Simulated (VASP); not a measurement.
# WS2 (R3m) in VASP: notebook

The runs below take WS2 through single point, with PBE.

All numbers are computed with VASP 6.6.1; they aren't measurements. Logs are shortened: lines on timing, memory, paths and dates and some standing lists are left out, and cuts for length are marked.

## (1) The cell of the first run

Symmetry: R3m, No. 160, trigonal system. Conventional cell: a = 3.063 Å, b = 3.063 Å, c = 17.804 Å, α = 90.00°, β = 90.00°, γ = 120.00°. W (site symmetry 3m) has 6 S at 2.28 to 2.39 Å within 3.0 Å. Within 3.2 Å of S (site symmetry 3m) lie 3 W at 2.39 Å and 7 S at 3.05 to 3.06 Å. Within 3.0 Å of S (site symmetry 3m) lie 3 W at 2.28 Å.

## (2) Single point, PBE

File INCAR:

```
ALGO = Normal ; EDIFF = 1E-6
ENCUT = 500 ; GGA = PE
GGA_COMPAT = F ; ISIF = 2
ISMEAR = 0 ; LASPH = T
LCHARG = T ; LELF = T
LREAL = F ; LVHAR = T
LWAVE = F ; NBANDS = 20
NELM = 120 ; PREC = Accurate
SIGMA = 0.01
```

File KPOINTS:

```
k-points
0
Gamma
  2 2 2
```

File POSCAR:

```
WS2
1.0
    1.5312841100      0.8840879300      5.9345351000
   -1.5312841100      0.8840879300      5.9345351000
    0.0000000000     -1.7681748300      5.9345351000
W S
1 2
Direct
    0.0044212452      0.0044212452      0.0044212452
    0.2477000000      0.2477000000      0.2477000000
    0.4190000000      0.4190000000      0.4190000000
```

Potentials or basis: VASP PAW PBE potentials, release 64 (W_sv, S).

Run with:

```bash
$ cat potpaw_PBE.64/W_sv/POTCAR potpaw_PBE.64/S/POTCAR > POTCAR
$ mpirun -np 1 vasp_std > vasp.out
```

OUTCAR:

```text
EDIFF = 1E-6
   ENCUT = 500
   GGA = PE
   ISIF = 2
   ISMEAR = 0
   LASPH = T
   LREAL = F
   NELM = 120
   PREC = Accurate

 ion  position               nearest neighbor table
   1  0.004  0.004  0.004-   3 2.28   3 2.28   3 2.28   2 2.39   2 2.39   2 2.39
   2  0.248  0.248  0.248-   1 2.39   1 2.39   1 2.39
   3  0.419  0.419  0.419-   1 2.28   1 2.28   1 2.28

  LATTYP: Found a trigonal (rhomboedric) cell.
 ALAT       =     6.1923460293
 COS(alpha) =     0.8776986273

  Lattice vectors:

 A1 = (   1.5312841100,   0.8840879300,   5.9345351000)
 A2 = (  -1.5312841100,   0.8840879300,   5.9345351000)
 A3 = (   0.0000000000,  -1.7681748300,   5.9345351000)

Analysis of symmetry for initial positions (statically):
=====================================================================
 Subroutine PRICEL returns:
 Original cell was already a primitive cell.

 Routine SETGRP: Setting up the symmetry group for a
 trigonal (rhombohedral) supercell.

 Subroutine GETGRP returns: Found  6 space group operations
 (whereof  6 operations were pure point group operations)
 out of a pool of 12 trial point group operations.

The static configuration has the point symmetry C_3v.

Analysis of symmetry for dynamics (positions and initial velocities):
=====================================================================
 Subroutine PRICEL returns:
 Original cell was already a primitive cell.

 Routine SETGRP: Setting up the symmetry group for a
 trigonal (rhombohedral) supercell.

 Subroutine GETGRP returns: Found  6 space group operations
 (whereof  6 operations were pure point group operations)
 out of a pool of 12 trial point group operations.

The dynamic configuration has the point symmetry C_3v.

 Subroutine INISYM returns: Found  6 space group operations
 (whereof  6 operations are pure point group operations),
 and found     1 'primitive' translations

----------------------------------------------------------------------------------------

                                     Primitive cell

  volume of cell :      48.2047

  direct lattice vectors                    reciprocal lattice vectors
     1.531284110  0.884087930  5.934535100     0.326523339  0.188518275  0.056168388
    -1.531284110  0.884087930  5.934535100    -0.326523339  0.188518275  0.056168388
     0.000000000 -1.768174830  5.934535100     0.000000000 -0.377036550  0.056168420

  length of vectors
     6.192346029  6.192346029  6.192346008     0.381197480  0.381197480  0.381197392

  position of ions in fractional coordinates (direct lattice)
     0.004421245  0.004421245  0.004421245
     0.247700000  0.247700000  0.247700000
     0.419000000  0.419000000  0.419000000

  ion indices of the primitive-cell ions
   primitive index   ion index
                 1           1
                 2           2
                 3           3

----------------------------------------------------------------------------------------

 KPOINTS: k-points

Automatic generation of k-mesh.
 Grid dimensions read from file:
 generate k-points for:    2    2    2

 Generating k-lattice:

  Cartesian coordinates                     Fractional coordinates (reciprocal lattice)
     0.163261669  0.094259137  0.028084194     0.500000000 -0.000000000  0.000000000
    -0.163261669  0.094259137  0.028084194    -0.000000000  0.500000000  0.000000000
     0.000000000 -0.188518275  0.028084210     0.000000000  0.000000000  0.500000000

  Length of vectors
     0.190598740  0.190598740  0.190598696

  Shift w.r.t. Gamma in fractional coordinates (k-lattice)
     0.000000000  0.000000000  0.000000000

 Subroutine IBZKPT returns following result:
 ===========================================

 Found      4 irreducible k-points:

 Following reciprocal coordinates:
            Coordinates               Weight
  0.000000  0.000000  0.000000      1.000000
  0.500000  0.000000  0.000000      3.000000
  0.500000  0.500000  0.000000      3.000000
  0.500000  0.500000  0.500000      1.000000
   k-points           NKPTS =      4   k-points in BZ     NKDIM =      4   number of bands    NBANDS=     20
   number of dos      NEDOS =    301   number of ions     NIONS =      3
   total plane-waves  NPLWV = 110592
   dimension x,y,z NGX =    48 NGY =   48 NGZ =   48
   dimension x,y,z NGXF=    96 NGYF=   96 NGZF=   96
   ions per type =               1   2
   NGX,Y,Z   is equivalent  to a cutoff of  12.89, 12.89, 12.89 a.u.
   NGXF,Y,Z  is equivalent  to a cutoff of  25.77, 25.77, 25.77 a.u.
 SYSTEM =  unknown system
   PREC   = accura    normal or accurate (medium, high low for compatibility)
   ISTART =      0    job   : 0-new  1-cont  2-samecut
   ICHARG =      2    charge: 1-file 2-atom 10-const
   ISPIN  =      1    spin polarized calculation?
   LNONCOLLINEAR =      F non collinear calculations
   LSORBIT =      F    spin-orbit coupling
   LASPH  =      T    aspherical Exc in radial PAW
   ENCUT  =  500.0 eV  36.75 Ry    6.06 a.u.  11.29 11.29 11.29*2*pi/ulx,y,z
   NELM   =    120;   NELMIN=  2; NELMDL= -5     # of ELM steps
   EDIFF  = 0.1E-05   stopping-criterion for ELM
   LREAL  =      F    real-space projection
   EDIFFG = 0.1E-04   stopping-criterion for IOM
   NSW    =      0    number of steps for IOM
   IBRION =     -1    ionic relax: 0-MD 1-quasi-New 2-CG
   NFREE  =      0    steps in history (QN), initial steepest desc. (CG)
   ISIF   =      2    stress and relaxation
   ISYM   =      2    0-nonsym 1-usesym 2-fastsym
   POTIM  = 0.5000    time-step for ionic-motion
   TEBEG  =    0.0;   TEEND  =   0.0 temperature during run
   PSTRESS=    0.0 pullay stress
   NELECT =      26.0000    total number of electrons
   NUPDOWN=      -1.0000    fix difference up-down
   EMIN   =  10.00;   EMAX   =-10.00  energy-range for DOS
   EFERMI =   0.00;   METHOD = LEGACY
   ISMEAR =     0;   SIGMA  =   0.01  broadening in eV -4-tet -1-fermi 0-gaus
   EFERMI_NEDOS =   21; number of points for ismear=-14 and -15
   IALGO  =     38    algorithm
   IMIX   =      4    mixing-type and parameters
     AMIX     =   0.40;   BMIX     =  1.00
     AMIX_MAG =   1.60;   BMIX_MAG =  1.00
  volume/ion in A,a.u.               =      16.07       108.43
  Fermi-wavevector in a.u.,A,eV,Ry     =   1.332610  2.518267 24.161884  1.775848
  Thomas-Fermi vector in A             =   2.461531
   LORBIT       =      0    0 simple, 1 ext, 2 COOP (PROOUT), +10 PAW based schemes
   GGA     = PE    functional components
   LHFCALC =     F    Hartree Fock is set to
   AEXX    =    0.0000 exact exchange contribution
   IVDW    =     0    specifies the selected vdW correction
   LEPSILON=     F    determine dielectric tensor
   LRPA    =     F    only Hartree local field effects (RPA)
 non-spin polarized calculation
 Gauss-broadening in eV      SIGMA  =   0.01
  energy-cutoff  :      500.00
  volume of cell :       48.20
 maximum number of plane-waves:      1245
 NGX is ok and might be reduce to    48
   NGX = 23   NGY = 23   NGZ = 23

 number of electron      25.9999999 magnetization

 Free energy of the ion-electron system (eV)
  ---------------------------------------------------
  ext. energy  EPLUGINS =         0.00000000
  ---------------------------------------------------
  free energy    TOTEN  =       -21.91613359 eV

  energy without entropy =      -21.91613359  energy(sigma->0) =      -21.91613359

 E-fermi :   9.2372     XC(G=0): -11.4561

 val. band max:        9.0835391352   @ k =   0.5000   0.5000   0.5000
 cond. band min:      11.0550388330   @ k =   0.5000   0.5000   0.5000
 fundamental gap:      1.9714996978
 Fermi energy:         9.2371660710

 k-point     1 :       0.0000    0.0000    0.0000
  band No.  band energies     occupation
      1     -65.7379      2.00000
      2     -29.9490      2.00000
      3     -29.9472      2.00000
      4     -29.9472      2.00000
      5      -7.5341      2.00000
      6      -5.1069      2.00000
[... 12 lines left out ...]
     19      17.0549      0.00000
     20      17.8980      0.00000

 k-point     2 :       0.5000    0.0000    0.0000
  band No.  band energies     occupation
      1     -65.7074      2.00000
      2     -30.4672      2.00000
      3     -30.0685      2.00000
      4     -29.8457      2.00000
      5      -4.9321      2.00000
      6      -4.4688      2.00000
[... 12 lines left out ...]
     19      15.7379      0.00000
     20      16.0644      0.00000

 k-point     3 :       0.5000    0.5000    0.0000
  band No.  band energies     occupation
      1     -65.7074      2.00000
      2     -30.4672      2.00000
      3     -30.0685      2.00000
      4     -29.8458      2.00000
      5      -4.9025      2.00000
      6      -4.5120      2.00000
[... 12 lines left out ...]
     19      15.9027      0.00000
     20      17.5053      0.00000

 k-point     4 :       0.5000    0.5000    0.5000
  band No.  band energies     occupation
      1     -65.7379      2.00000
      2     -29.9491      2.00000
      3     -29.9472      2.00000
      4     -29.9472      2.00000
      5      -7.2507      2.00000
      6      -5.6938      2.00000
[... 12 lines left out ...]
     19      17.5623      0.00000
     20      18.8046      0.00000

------------------------ aborting loop because EDIFF is reached ----------------------------------------

  FORCE on cell =-STRESS in cart. coord.  units (eV):
  Direction    XX          YY          ZZ          XY          YZ          ZX
  --------------------------------------------------------------------------------------
  -------------------------------------------------------------------------------------
  Total        7.8734369      7.8734421     10.1663151      0.0000000      0.0000006      0.0000000
  in kB      261.6892662    261.6894400    337.8976151      0.0000000      0.0000195      0.0000000
  external PRESSURE =     287.0921071 kB  Pullay stress =       0.0000000 kB

 VOLUME and BASIS-vectors are now :
 -----------------------------------------------------------------------------
  energy-cutoff  :      500.00
  volume of cell :       48.20
      direct lattice vectors                 reciprocal lattice vectors
     1.531284110  0.884087930  5.934535100     0.326523339  0.188518275  0.056168388
    -1.531284110  0.884087930  5.934535100    -0.326523339  0.188518275  0.056168388
     0.000000000 -1.768174830  5.934535100     0.000000000 -0.377036550  0.056168420

 POSITION                                       TOTAL-FORCE (eV/Angst)
 -----------------------------------------------------------------------------------
      0.00000      0.00000      0.07871         0.000000     -0.000000     -3.949636
      0.00000      0.00000      4.40995         0.000000     -0.000000     -0.415107
      0.00000      0.00000      7.45971         0.000000      0.000000      4.364743
 -----------------------------------------------------------------------------------
    total drift:                               -0.000000      0.000010     -0.000207

  FREE ENERGIE OF THE ION-ELECTRON SYSTEM (eV)
  ---------------------------------------------------
  free  energy   TOTEN  =       -21.9161335920 eV

  energy  without entropy=      -21.9161335920  energy(sigma->0) =      -21.91613359
```

It took 11 s on 1 thread of Intel Xeon 6975P-C (Granite Rapids), shared host; peak memory 0.3 GiB.

What came out:

```
Free energy            : -21.9161 eV
Pressure               : 28.7 GPa
Largest force          : 4.365 eV/Å
Band gap on the k mesh : 1.97 eV, direct
```

Forces on the atoms (eV/Å):
```
W    0.000  0.000 -3.950
S    0.000  0.000 -0.415
S    0.000  0.000  4.365
```

Stress tensor (GPa, compression positive):
```
26.17  0.00  0.00
 0.00 26.17  0.00
 0.00  0.00 33.79
```

Caveat: the k points lie up to 1.20 Å⁻¹ apart; spin-orbit coupling is left out, which moves the levels of the heavy elements; forces of over 1 eV/Å act on the atoms, so gaps and moduli don't describe the material at rest.

## (3) Single point, PBE

This run uses another cell than the first one, of 15.16 Å³/atom, 0.943 times its volume.

File INCAR:

```
SYSTEM = WS2
  PREC = Accurate
  ENCUT = 500
  EDIFF = 1E-6
  ISMEAR = 0
  SIGMA = 0.01
  LREAL = .False.
  LASPH = .True.
  NELM = 120
  ALGO = Normal
  ISIF = 2
  LWAVE = .False.
  LCHARG = .False.
  GGA = PE
  NBANDS = 20
  GGA_COMPAT = .False.
```

File KPOINTS:

```
regular mesh
0
Gamma
  3 3 3
  0 0 0
```

File POSCAR:

```
WS2
1.0
    1.5018290000      0.8670820000      5.8203810000
   -1.5018290000      0.8670820000      5.8203810000
    0.0000000000     -1.7341630000      5.8203810000
W S
1 2
Direct
    0.0044212452      0.0044212452      0.0044212452
    0.2477000000      0.2477000000      0.2477000000
    0.4190000000      0.4190000000      0.4190000000
```

Potentials or basis: VASP PAW PBE potentials, release 64 (W_sv, S).

Run with:

```bash
$ cat potpaw_PBE.64/W_sv/POTCAR potpaw_PBE.64/S/POTCAR > POTCAR
$ mpirun -np 1 vasp_std > vasp.out
```

Run time: 11 s. Hardware: 1 thread of Intel Xeon 6975P-C (Granite Rapids), shared host; peak memory 0.3 GiB.

Results (log left out):

```
Free energy            : -22.4658 eV
Pressure               : 41.4 GPa
Largest force          : 4.840 eV/Å
Band gap on the k mesh : 1.42 eV, indirect (least direct gap 2.29 eV)
```

Forces on the atoms (eV/Å):
```
W    0.000  0.000 -3.704
S    0.000  0.000 -1.136
S    0.000  0.000  4.840
```

Stress tensor (GPa, compression positive):
```
41.75  0.00  0.00
 0.00 41.75  0.00
 0.00  0.00 40.62
```

Levels at points of the mesh, in eV from the valence-band top:
```tsv
k point	band 9	band 10	band 11	band 12	band 13	band 14	band 15	band 16	band 17	band 18
(0.00, 0.00, 0.00)	-4.22	-2.53	-2.53	-2.14	-1.14	2.39	2.39	3.17	3.17	5.38
```

Caveat: the k points lie up to 0.81 Å⁻¹ apart; spin-orbit coupling is left out, which moves the levels of the heavy elements; forces of over 1 eV/Å act on the atoms, so gaps and moduli don't describe the material at rest. A k mesh can miss the band edges.
